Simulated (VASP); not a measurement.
# Si16O33 (a cell with a defect) in VASP: notebook

Si16O33 (a cell with a defect) is run at these levels: LDA; tasks: single point.

Program: VASP 6.6.1. These are calculated values, not measurements. Logs are shortened: lines on timing, memory, paths and dates and some standing lists are left out, and cuts for length are marked.

## 1. The cell of the first run

The cell holds a defect, 49 atoms: a = 11.103 Å, b = 7.899 Å, c = 9.954 Å, α = 90.00°, β = 67.73°, γ = 90.00°.

## 2. Single point, LDA, collinear spin

The input, INCAR:

```
PREC = Accurate ; ENCUT = 520
EDIFF = 1E-6 ; ISMEAR = -1
SIGMA = 0.05 ; LREAL = Auto
LASPH = True ; NELM = 150
ALGO = Normal ; ISIF = 2
LWAVE = False ; LCHARG = True
ISPIN = 2 ; MAGMOM = 0 0 0 0 0 0 0 0 0 0 0 0 0 0 0 0 0 0 0 0 0 0 0 0 0 0 0 0 0 0 0 0 0 0 0 0 0 0 0 0 0 0 0 0 0 0 0 0 1
LORBIT = 11 ; LELF = True
LVHAR = True ; NBANDS = 165
```

The input, KPOINTS:

```
regular mesh
0
Gamma
  1 1 1
```

The input, POSCAR:

```
Si16O33
1.0
  -11.1032000000      0.0000000000      0.0000000000
    0.0000000000     -7.8989000000      0.0000000000
   -3.7716200000      0.0000000000      9.2120020000
Si O
16 33
Direct
    0.3700030832      0.3750940564      0.4044670997
    0.6588636783      0.4093510852      0.3240992998
    0.6441216542      0.6294855364      0.0801803684
    0.3457850067      0.6087410447      0.1669040137
    0.3661174752      0.3604095239      0.9092171099
    0.6549257555      0.4121223214      0.8224653183
    0.6363197831      0.6337739938      0.5828126005
    0.3480408397      0.5901971939      0.6684025992
    0.8458911275      0.9127295666      0.4237049179
    0.1331737806      0.8645512609      0.3389741946
    0.1578426101      0.0802647297      0.0727936670
    0.8687598170      0.1284760475      0.1644559466
    0.8504504657      0.9130248075      0.9172425475
    0.1396455175      0.8728559924      0.8243141178
    0.1569675738      0.0995999960      0.5729131258
    0.8679475115      0.1368689081      0.6620747335
    0.0203801878      0.1799167444      0.1196464683
   -0.0179441910      0.8136434925      0.3833907152
    0.6706006254      0.5722704943      0.2211778553
    0.3248459960      0.5074541646      0.0320734596
    0.3539075562      0.4373147458      0.2597683274
    0.6715034046      0.4760296443      0.4712509729
    0.2184401216      0.6973110153      0.2852605917
    0.2768486504      0.2011123047     -0.0180844688
    0.0176377994      0.1948278282      0.6199298804
   -0.0106106649      0.8182752171      0.8670990487
    0.6598681356      0.5779123680      0.7264924295
    0.3364955314      0.5280792075      0.5205647526
    0.3394612053      0.4275323753      0.7707014737
    0.6671873719      0.4715822533      0.9714166872
    0.2303781897      0.7158707916      0.7496954267
    0.2744707884      0.2196930002      0.4790429377
    0.4923871916      0.6890037564      0.1390343621
    0.5202236683      0.3158463374      0.3638978780
    0.1754144590      0.0117453442      0.2164808011
    0.8458623681      0.0728601300      0.0201919035
    0.8319883140      0.9705642171      0.2752566951
    0.1549113489      0.9339085530      0.4798148968
    0.7775162836      0.2854476674      0.2401202392
    0.7355305162      0.7844730321      0.0020021036
    0.4854937173      0.6864770899      0.6296727215
    0.5181084591      0.3134225685      0.8609447491
    0.1756569039      0.0360602752      0.7182302281
    0.8453529572      0.0791039030      0.5181670236
    0.8312652353      0.9798806324      0.7740743228
    0.1589160655      0.9200769819      0.9722550461
    0.7745509510      0.2925728246      0.7351283636
    0.7260658071      0.7930761789      0.5114345033
    0.3679986668      0.7710521966      1.0299714440
```

Potentials or basis: VASP PAW LDA potentials, release 64 (Si, O).

The run is started by

```sh
$ cat potpaw_LDA.64/Si/POTCAR potpaw_LDA.64/O/POTCAR > POTCAR
$ mpirun -np 1 vasp_gam > vasp.out
```

OUTCAR:

```text
PREC = Accurate
   ENCUT = 520
   EDIFF = 1E-6
   ISMEAR = -1
   LREAL = Auto
   LASPH = True
   NELM = 150
   ISIF = 2
   ISPIN = 2
   LORBIT = 11

 ion  position               nearest neighbor table
   1  0.370  0.375  0.404-  21 1.59  32 1.61  28 1.62  34 1.63   2 3.01   8 3.06   4 3.09
   2  0.659  0.409  0.324-  39 1.60  22 1.61  34 1.62  19 1.62   1 3.01   3 3.04   7 3.06
   3  0.644  0.629  0.080-  40 1.59  19 1.60  30 1.61  33 1.63   2 3.04   6 3.05   4 3.09
   4  0.346  0.609  0.167-  23 1.62  20 1.65  21 1.66  33 1.67  49 1.82  10 3.09   1 3.09   3 3.09

   5  0.366  0.360  0.909-  24 1.60  29 1.61  42 1.61  20 1.62   6 3.02   8 3.07
   6  0.655  0.412  0.822-  47 1.59  30 1.61  27 1.61  42 1.62   5 3.02   7 3.03   3 3.05
   7  0.636  0.634  0.583-  48 1.60  27 1.61  41 1.61  22 1.62   8 3.00   6 3.03   2 3.06
   8  0.348  0.590  0.668-  31 1.60  28 1.60  41 1.62  29 1.62   7 3.00   1 3.06   5 3.07
   9  0.846  0.913  0.424-  48 1.60  37 1.61  18 1.61  44 1.61  10 3.00  12 3.02  16 3.04
  10  0.133  0.865  0.339-  23 1.59  38 1.61  18 1.62  35 1.62   9 3.00  15 3.07  11 3.07   4 3.09

  11  0.158  0.080  0.073-  24 1.60  35 1.61  46 1.61  17 1.62  12 3.01  14 3.04  10 3.07
  12  0.869  0.128  0.164-  39 1.60  36 1.61  37 1.61  17 1.62  11 3.01   9 3.02  13 3.06
  13  0.850  0.913  0.917-  40 1.60  45 1.61  26 1.61  36 1.61  14 3.00  16 3.04  12 3.06
  14  0.140  0.873  0.824-  31 1.59  46 1.61  26 1.62  43 1.62  13 3.00  15 3.02  11 3.04
  15  0.157  0.100  0.573-  32 1.60  38 1.61  43 1.62  25 1.62  16 3.00  14 3.02  10 3.07
  16  0.868  0.137  0.662-  47 1.60  44 1.61  45 1.61  25 1.62  15 3.00  13 3.04   9 3.04
  17  0.020  0.180  0.120-  11 1.62  12 1.62
  18  0.982  0.814  0.383-   9 1.61  10 1.62
  19  0.671  0.572  0.221-   3 1.60   2 1.62
  20  0.325  0.507  0.032-   5 1.62   4 1.65
  21  0.354  0.437  0.260-   1 1.59   4 1.66
  22  0.672  0.476  0.471-   2 1.61   7 1.62
[... 24 lines left out ...]
  47  0.775  0.293  0.735-   6 1.59  16 1.60
  48  0.726  0.793  0.511-   7 1.60   9 1.60
  49  0.368  0.771  0.030-   4 1.82

  LATTYP: Found a simple monoclinic cell.
 ALAT       =     9.9542000318
 B/A-ratio  =     0.7935243390
 C/A-ratio  =     1.1154286597
 COS(beta)  =    -0.3788973487

  Lattice vectors:

 A1 = (  -3.7716200000,   0.0000000000,   9.2120020000)
 A2 = (   0.0000000000,  -7.8989000000,   0.0000000000)
 A3 = (  11.1032000000,   0.0000000000,   0.0000000000)

Analysis of symmetry for initial positions (statically):
=====================================================================
 Subroutine PRICEL returns:
 Original cell was already a primitive cell.

 Routine SETGRP: Setting up the symmetry group for a
 simple monoclinic supercell.

 Subroutine GETGRP returns: Found  1 space group operations
 (whereof  1 operations were pure point group operations)
 out of a pool of  4 trial point group operations.

The static configuration has the point symmetry C_1 .

[... 243 lines left out ...]

 E-fermi :  -0.6188     XC(G=0):  -8.0427

 val. band max:       -1.1203828887   @ k =   0.0000   0.0000   0.0000
 cond. band min:      -0.1300425544   @ k =   0.0000   0.0000   0.0000
 fundamental gap:      0.9903403343
 Fermi energy:        -0.6187963208

 spin component 1

 k-point     1 :       0.0000    0.0000    0.0000
  band No.  band energies     occupation
      1     -20.6352      1.00000
      2     -20.2792      1.00000
      3     -20.1199      1.00000
      4     -20.0304      1.00000
      5     -19.9276      1.00000
      6     -19.9230      1.00000
[... 135 lines left out ...]
    142       7.2653      0.00000
    143       7.6667      0.00000
 Fermi energy:        -0.6187963208

 spin component 2

 k-point     1 :       0.0000    0.0000    0.0000
  band No.  band energies     occupation
      1     -20.5408      1.00000
      2     -20.1506      1.00000
      3     -20.0734      1.00000
      4     -19.9556      1.00000
      5     -19.9241      1.00000
      6     -19.8982      1.00000
[... 135 lines left out ...]
    142       7.2738      0.00000
    143       7.6834      0.00000
 [bands above 143 left out]

------------------------ aborting loop because EDIFF is reached ----------------------------------------

  FORCE on cell =-STRESS in cart. coord.  units (eV):
  Direction    XX          YY          ZZ          XY          YZ          ZX
  --------------------------------------------------------------------------------------
  -------------------------------------------------------------------------------------
  Total       -1.1410711      3.4336435     -0.9651043     -1.0817450     -2.1906130     -3.9778978
  in kB       -2.2628432      6.8092140     -1.9138858     -2.1451946     -4.3441763     -7.8885176
  external PRESSURE =       0.8774950 kB  Pullay stress =       0.0000000 kB

 VOLUME and BASIS-vectors are now :
 -----------------------------------------------------------------------------
  energy-cutoff  :      520.00
  volume of cell :      807.92
      direct lattice vectors                 reciprocal lattice vectors
   -11.103200000  0.000000000  0.000000000    -0.090064126  0.000000000 -0.036874466
     0.000000000 -7.898900000  0.000000000     0.000000000 -0.126599906  0.000000000
    -3.771620000  0.000000000  9.212002000     0.000000000  0.000000000  0.108554036

 POSITION                                       TOTAL-FORCE (eV/Angst)
 -----------------------------------------------------------------------------------
     -5.63371     -2.96283      3.72595         0.007787      0.104030      0.081040
     -8.53787     -3.23342      2.98560        -0.070246      0.031143     -0.002410
     -7.45422     -4.97224      0.73862        -0.014792     -0.070589      0.011705
     -4.46882     -4.80838      1.53752         0.016630     -0.056629      0.026598
     -7.49430     -2.84684      8.37571         0.036514      0.076489      0.001935
    -10.37380     -3.25531      7.57655        -0.072739      0.066250     -0.046875
[... 41 lines left out ...]
     -9.99059     -6.26443      4.71134        -0.001985     -0.011869     -0.001490
     -4.19900     -6.09046      0.27610         0.006098     -0.056249     -0.053493
 -----------------------------------------------------------------------------------
    total drift:                               -0.003290      0.000785      0.007968

  FREE ENERGIE OF THE ION-ELECTRON SYSTEM (eV)
  ---------------------------------------------------
  free  energy   TOTEN  =      -416.5028557325 eV

  energy  without entropy=     -416.5027922644  energy(sigma->0) =     -416.50282400

 total charge

# of ion       s       p       d       tot
------------------------------------------
    1        0.652   1.025   0.000   1.677
    2        0.652   1.025   0.000   1.677
    3        0.655   1.033   0.000   1.688
    4        0.625   0.982   0.000   1.608
    5        0.652   1.029   0.000   1.681
    6        0.654   1.033   0.000   1.687
[... 41 lines left out ...]
   48        1.534   3.716   0.000   5.250
   49        1.609   3.114   0.000   4.723
--------------------------------------------------
tot         61.312 137.420   0.000 198.732

 magnetization (x)

# of ion       s       p       d       tot
------------------------------------------
    1        0.000   0.000   0.000   0.000
    2       -0.000  -0.000   0.000  -0.000
    3       -0.000   0.000   0.000  -0.000
    4       -0.005  -0.010   0.000  -0.014
    5       -0.000  -0.000   0.000  -0.000
    6        0.000   0.000   0.000   0.000
[... 41 lines left out ...]
   48       -0.000   0.000   0.000   0.000
   49        0.013   1.144   0.000   1.156
--------------------------------------------------
tot          0.025   1.648   0.000   1.674
```

Wall time 6.5 min (1 thread of AMD EPYC 7R13 (Zen 3), shared host); peak memory 0.65 GiB.

What came out:

```yaml
Free_energy: -416.5029 eV
Pressure: 0.1 GPa
Largest_force: 0.132 eV/Å
Band_gap_on_the_k_mesh: 0.99 eV
Net_moment: 2.00 μB per cell
Site_moments: Si +0.00, -0.00, -0.01 (each value once); O +0.00, +0.02, +0.21, +0.01, +0.20, -0.00, +1.16 (each value once) μB
Valence_electrons_inside_the_program's_atomic_spheres: Si 1.68, 1.69, 1.61 (each value once); O 5.21, 5.22, 5.17, 5.23, 5.24, 5.25, 5.15, 4.72 (each value once)
```

Forces on the atoms (eV/Å):
```
Si   0.008  0.104  0.081
Si  -0.070  0.031 -0.002
Si  -0.015 -0.071  0.012
Si   0.017 -0.057  0.027
Si   0.037  0.076  0.002
Si  -0.073  0.066 -0.047
Si  -0.045 -0.058  0.002
Si   0.072 -0.066  0.047
Si   0.072  0.035  0.022
Si  -0.065  0.057  0.006
Si  -0.059 -0.014 -0.003
Si   0.024 -0.060 -0.021
Si   0.062  0.017 -0.004
Si  -0.053  0.079 -0.007
Si  -0.043 -0.038 -0.012
Si   0.044 -0.072  0.017
O    0.003 -0.018  0.004
O   -0.037  0.031 -0.005
O   -0.019 -0.010  0.036
O    0.020 -0.009 -0.030
O    0.036 -0.019 -0.073
O   -0.004  0.033 -0.007
O    0.001  0.022  0.029
O    0.009  0.006  0.000
O    0.011 -0.021  0.002
O    0.013  0.019  0.001
O   -0.003 -0.023  0.016
O    0.016 -0.003 -0.028
O    0.006  0.012 -0.015
O   -0.009  0.024  0.001
O   -0.026  0.033 -0.020
O   -0.020 -0.025 -0.005
O    0.036 -0.002  0.017
O    0.003  0.013 -0.001
O    0.000 -0.011  0.024
O    0.008 -0.012 -0.018
O    0.014  0.014 -0.016
O   -0.002  0.021  0.000
O    0.001 -0.015  0.001
O    0.007  0.002 -0.003
O    0.018 -0.016  0.001
O    0.012  0.012  0.007
O   -0.017 -0.025  0.011
O    0.005 -0.006 -0.018
O    0.011  0.027  0.004
O   -0.006  0.004  0.018
O   -0.002 -0.020  0.004
O   -0.002 -0.012 -0.001
O    0.006 -0.056 -0.053
```

Caveat: the k points lie up to 0.80 Å⁻¹ apart.

## 3. Single point, LDA, collinear spin

The input, INCAR:

```
PREC     = Accurate       # precision mode
ENCUT    = 520            # plane-wave cutoff, eV
EDIFF    = 1E-6           # SCF threshold, eV
ISMEAR   = -1             # smearing method
SIGMA    = 0.05           # smearing width, eV
LREAL    = Auto         
LASPH    = T              # aspherical terms in the spheres
NELM     = 150            # most SCF steps
ALGO     = Normal         # electronic algorithm
ISIF     = 2              # what is computed and relaxed
LWAVE    = F              # write WAVECAR
LCHARG   = F              # write CHGCAR
ISPIN    = 2              # spin polarisation
MAGMOM   = 0 0 0 0 0 0 0 0 0 0 0 0 0 0 0 0 0 0 0 0.2 0 0 0 0 0 0 0 0 0 0 0 0 0.19 0 0 0 0 0 0 0 0 0 0 0 0 0 0 0 1.17 # initial moments
LORBIT   = 11             # projections on sites
NBANDS   = 165            # bands
```

The input, KPOINTS:

```
Automatic mesh
0
Gamma
  1 1 1
```

The input, POSCAR:

```
Si16O33
1.0
  -11.1032000000      0.0000000000      0.0000000000
    0.0000000000     -7.8989000000      0.0000000000
   -3.7716200000      0.0000000000      9.2120020000
Si O
16 33
Direct
    0.3584418882      0.3695831065      0.4089881874
    0.6533057186      0.4177163909      0.3305253299
    0.6382558678      0.6313157528      0.0840533903
    0.3361036018      0.6048437124      0.1706360897
    0.3521425605      0.3628100115      0.9123641093
    0.6430585837      0.3952195875      0.8329025547
    0.6171621032      0.6464444416      0.5969386459
    0.3402515911      0.6055906519      0.6714935581
    0.8485264529      0.9005937536      0.4259551832
    0.1277543130      0.8526883490      0.3446047884
    0.1532551277      0.0744660649      0.0858988090
    0.8587986098      0.1310182430      0.1733173744
    0.8362103085      0.9288381927      0.9416085667
    0.1223823707      0.8618921622      0.8519320773
    0.1521753798      0.0897846536      0.5879612271
    0.8655875659      0.1286888048      0.6651540024
    0.0206795363      0.1746445708      0.1109313698
   -0.0198163391      0.7913380344      0.3614957965
    0.6642181270      0.5842712276      0.2302865327
    0.3072702784      0.5008418894      0.0453430210
    0.3366182580      0.4198432693      0.2665327255
    0.6518001896      0.4865107800      0.4836733644
    0.2219613840      0.6912481485      0.3091293293
    0.2634638467      0.2010279912     -0.0121146305
    0.0171754788      0.1953942954      0.6364631705
   -0.0318324117      0.8245705098      0.9170970653
    0.6257050178      0.5522794313      0.7421405249
    0.3331758453      0.5240096722      0.5250215968
    0.3371280875      0.4453278305      0.7747067358
    0.6837748927      0.4833711023      0.9572837696
    0.2126237302      0.7169605894      0.7573923670
    0.2740514871      0.2024585702      0.4885040190
    0.4855534355      0.6745116409      0.1518453861
    0.5239159724      0.3039030751      0.3584020064
    0.1652159663      0.0163693679      0.2429656442
    0.8319586829      0.1052678221      0.0269105456
    0.8125514388      0.9648558660      0.2814914717
    0.1115386016      0.9246603958      0.5075443970
    0.7757398591      0.2924711036      0.2693551304
    0.7217055307      0.8001367279      0.0207229655
    0.4744548330      0.7115167935      0.6274314747
    0.4987290204      0.2902302852      0.8808183064
    0.1632690989      0.0212308043      0.7333693588
    0.8814853145      0.0581853169      0.5106273316
    0.8368696975      0.9898593475      0.7867888001
    0.1573825318      0.9062780894      0.9982846291
    0.7667132155      0.2840901898      0.7372773041
    0.7159432822      0.7949967717      0.5360398315
    0.3658758900      0.7891098761      1.0447783229
```

Potentials or basis: VASP PAW LDA potentials, release 64 (Si, O).

The run is started by

```sh
$ cat potpaw_LDA.64/Si/POTCAR potpaw_LDA.64/O/POTCAR > POTCAR
$ mpirun -np 1 vasp_gam > vasp.out
```

Wall time 6.6 min (1 thread of AMD EPYC 7R13 (Zen 3), shared host); peak memory 0.65 GiB.

The run converged. Its results:

```
Free energy                                           : -413.3519 eV
Pressure                                              : -3.3 GPa
Largest force                                         : 3.728 eV/Å
Net moment                                            : 1.95 μB per cell
Site moments                                          : Si +0.00, -0.00, -0.01 (each value once); O +0.00, +0.03, +0.17, +0.02, +0.01, +0.20, -0.00, +1.12 (each value once) μB
Valence electrons inside the program's atomic spheres : Si 1.60, 1.68, 1.65, 1.57, 1.63, 1.69, 1.58, 1.66, 1.67 (each value once); O 5.17, 5.19, 5.18, 5.21, 5.23, 5.22, 5.24, 5.25, 5.20, 5.15, 5.11, 5.13, 5.16, 5.14, 5.26, 4.71 (each value once)
```

Forces in eV/Å, atoms in the order of the input:
```
Si  -2.681  1.506  0.276
Si   0.317  0.544  0.758
Si  -1.344  0.324 -0.356
Si  -0.962  0.385  0.975
Si  -1.130  1.107  1.553
Si   1.016  0.459 -0.072
Si  -1.277  3.237  0.306
Si   0.824  0.689 -0.386
Si   2.325  0.271 -0.629
Si   0.357 -0.314  2.710
Si  -0.701 -0.714  1.449
Si  -1.182 -1.331  1.289
Si   0.120 -0.244 -0.944
Si  -0.708 -2.090  0.132
Si   2.150  0.583 -0.872
Si  -2.884 -2.295  0.560
O    2.191  0.422  1.542
O   -0.422  0.169  0.003
O    0.054  0.597 -0.773
O    0.077 -0.521 -0.845
O    0.101 -1.015 -0.775
O    0.054 -0.746  0.208
O    0.421 -0.531 -0.704
O   -0.244 -0.367 -0.489
O    1.279 -0.519  0.242
O   -0.550  0.026 -0.377
O    0.878 -1.903 -1.386
O   -0.010 -0.075  0.088
O    0.007  0.024 -0.161
O    0.595 -0.289  1.489
O   -0.623  1.173 -0.292
O   -0.179 -0.300 -0.099
O    1.306  0.286 -0.319
O    2.494 -1.329  0.533
O    0.436 -0.905 -2.447
O    0.360  0.656  0.356
O   -1.524 -0.218  0.971
O   -1.273 -0.107 -0.927
O   -0.784  0.958 -1.397
O    0.710  0.207  0.202
O    1.343 -0.381  0.741
O   -1.710 -1.363 -0.290
O   -0.575  0.767  1.598
O    1.785  0.425 -0.648
O    0.488  1.631  0.924
O    0.916  1.629 -2.158
O    0.353  0.685 -0.495
O   -2.346 -2.141 -1.577
O    0.153  0.941  0.516
```

Stress tensor (GPa, compression positive):
```
-3.40 -1.06 -0.75
-1.06 -2.42 -0.85
-0.75 -0.85 -4.00
```

Levels at points of the mesh, in eV from the Fermi level:
Spin up:
| k point | band 129 | band 130 | band 131 | band 132 | band 133 | band 134 | band 135 | band 136 |
| --- | --- | --- | --- | --- | --- | --- | --- | --- |
| (0.00, 0.00, 0.00) | -0.52 | -0.43 | -0.27 | -0.20 | 4.89 | 6.54 | 6.72 | 7.04 |
Spin down:
```csv
k point,band 126,band 127,band 128,band 129,band 130,band 131,band 132,band 133,band 134,band 135
"(0.00, 0.00, 0.00)",-0.63,-0.54,-0.43,-0.27,-0.22,0.16,0.71,4.91,6.55,6.74
```

Caveat: the k points lie up to 0.80 Å⁻¹ apart.
